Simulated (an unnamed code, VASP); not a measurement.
## SnO2: VASP beside the unnamed code

```
CELL_PARAMETERS angstrom
0.00000 2.52549 2.52549
2.52549 0.00000 2.52549
2.52549 2.52549 0.00000
ATOMIC_POSITIONS crystal
Sn 0.00000 0.00000 0.00000
O 0.25000 0.25000 0.25000
O 0.75000 0.75000 0.75000
```

Alike in both runs: task single point; functional PBEsol; k mesh 10 × 10 × 10; occupations gaussian, width 0.05 eV; no spin polarisation.

|  | VASP | unnamed code |
| --- | --- | --- |
| version | VASP 6.6.1 | unnamed code |
| potentials or method | VASP PAW PBE potentials, release 64 (Sn_d, O) | scalar-relativistic, plane waves, PAW |
| plane-wave cutoff (eV) | 520 | 420 |
| valence electrons in the cell | 26 | 26 |

The unnamed code gave:

```
gap on the k mesh at the Fermi level (eV) : 0.30
least direct gap on the mesh (eV)         : 1.74
pressure (GPa)                            : 4.3
```

Task: Estimate VASP's values.

Result: gap on the k mesh at the Fermi level (eV): 0.30; least direct gap on the mesh (eV): 1.74; pressure (GPa): 5.0.

VASP's potentials were made for PBE, not for PBEsol.

Time and hardware:

|  | VASP | unnamed code |
| --- | --- | --- |
| wall time | not given | 0.69 s |
| run on | 1 core | 4 threads |
| processor | Intel Xeon Platinum 8559C (Emerald Rapids) | not recorded |
| launch command | `mpirun -np 1 vasp_std > vasp.out` | `dft run input.yaml --threads 4 --pin off --max-ram 4096MiB --backend cpu --events-out ev --progress --plain --runs-dir out` |

Each run was timed once on a shared host, so it is rough. A time includes anything else that the run computed. The unnamed code was a development build.
